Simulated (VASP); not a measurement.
The system is Ga2GeO5.

```
Ga Ge O
1.0
     0.00000    3.97130    3.97130
     3.97130    0.00000    3.97130
     3.97130    3.97130    0.00000
Ga Ge O
2 1 5
Direct
  0.50000 0.50000 0.50000
  0.75000 0.75000 0.75000
  0.25000 0.25000 0.25000
  0.87719 0.87719 0.87719
  0.87719 0.87719 0.36843
  0.87719 0.36843 0.87719
  0.36843 0.87719 0.87719
  0.00000 0.00000 0.00000
```

The cell was generated, and may not be a known phase.

```yaml
Program: VASP 6.6.1
Task: relaxation of cell and atoms
Functional: PBE
Potentials_or_basis: VASP PAW PBE potentials, release 64 (Ga_d, Ge_d, O)
Cutoff: 600 eV
k_mesh: 3 × 3 × 3
Occupations: gaussian, width 0.15 eV
Spin: no spin polarisation
```

At the start: pressure 7.8 GPa; volume 15.66 Å³/atom.

Q: Where does the relaxation end?

A: Over 4 steps the energy falls by 41.1 meV/atom and the volume is 17.17 Å³/atom (+9.6 %); space group F-43m (No. 216, to 0.1 Å) before and after.

Step by step:
```tsv
step	energy change (eV)	largest force (eV/Å)	pressure (GPa)	volume (Å³)
1	0.0000	1.2899	7.76	125.26
2	-0.2475	0.9220	-1.20	139.52
3	-0.3063	0.3941	1.07	134.67
4	-0.3285	0.0525	0.01	137.35
```

Final structure:
```xyz
8
Lattice="0.0000 4.0951 4.0951 4.0951 0.0000 4.0951 4.0951 4.0951 0.0000" Properties=species:S:1:pos:R:3 pbc="T T T"
Ga    4.0951    4.0951    4.0951
Ga    6.1427    6.1427    6.1427
Ge    2.0476    2.0476    2.0476
O     7.2007    7.2007    7.2007
O     5.0846    5.0846    7.2007
O     5.0846    7.2007    5.0846
O     7.2007    5.0846    5.0846
O     0.0000    0.0000    0.0000
```

Caveat: the k points lie up to 0.44 Å⁻¹ apart in the final cell; the relaxation stopped at a loose force limit of 0.08 eV/Å, so its end isn't a converged minimum.

The PBE cell relaxation behind this (8 atoms in its input) took 3.1 min (wall time) on one MPI rank of Intel Xeon 8481C. Launch command: `mpirun -np 1 vasp_std > vasp.out`. The host was shared with other jobs, which can slow a run.
